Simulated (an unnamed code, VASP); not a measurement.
CaF2: VASP beside the unnamed code

```
CELL_PARAMETERS angstrom
0.00000 2.76867 2.65792
2.76867 0.00000 2.65792
2.76867 2.76867 0.00000
ATOMIC_POSITIONS crystal
Ca 0.00000 0.00000 0.00000
F 0.25000 0.25000 0.25000
F 0.75000 0.75000 0.75000
```

Alike in both runs: task single point; functional PBE; k mesh 10 × 10 × 10; occupations gaussian, width 0.05 eV; no spin polarisation.

|  | VASP | unnamed code |
| --- | --- | --- |
| version | VASP 6.6.1 | unnamed code |
| potentials or method | VASP PAW PBE potentials, release 64 (Ca_sv, F), cutoff 600 eV | scalar-relativistic, plane waves, PAW |
| valence electrons in the cell | 24 | 24 |

|  | VASP | unnamed code | unnamed code less VASP |
| --- | --- | --- | --- |
| gap on the k mesh at the Fermi level (eV) | 7.08 | 7.10 | +0.020 |
| least direct gap on the mesh (eV) | 7.31 | 7.33 | +0.020 |
| pressure (GPa) | 2.4 | 2.2 | -0.23 |
| traceless stress, the component that is largest in VASP (GPa) | 3.18 | 3.21 | +0.027 |

With one functional, cell and mesh, what is left measures potentials, basis and numerics.

Time and hardware:

- unnamed code: 8.7 s of wall time on 1 thread of an Intel Xeon at 2.5 GHz (Skylake/Cascade Lake), started by `dft run input.yaml --threads 1 --pin off --max-ram 2560MiB --backend cpu --events-out ev --progress --plain --runs-dir out`.

Each time is that of a single run on a shared host, so it is rough. A time includes anything else that the run computed. The unnamed code was a development build.
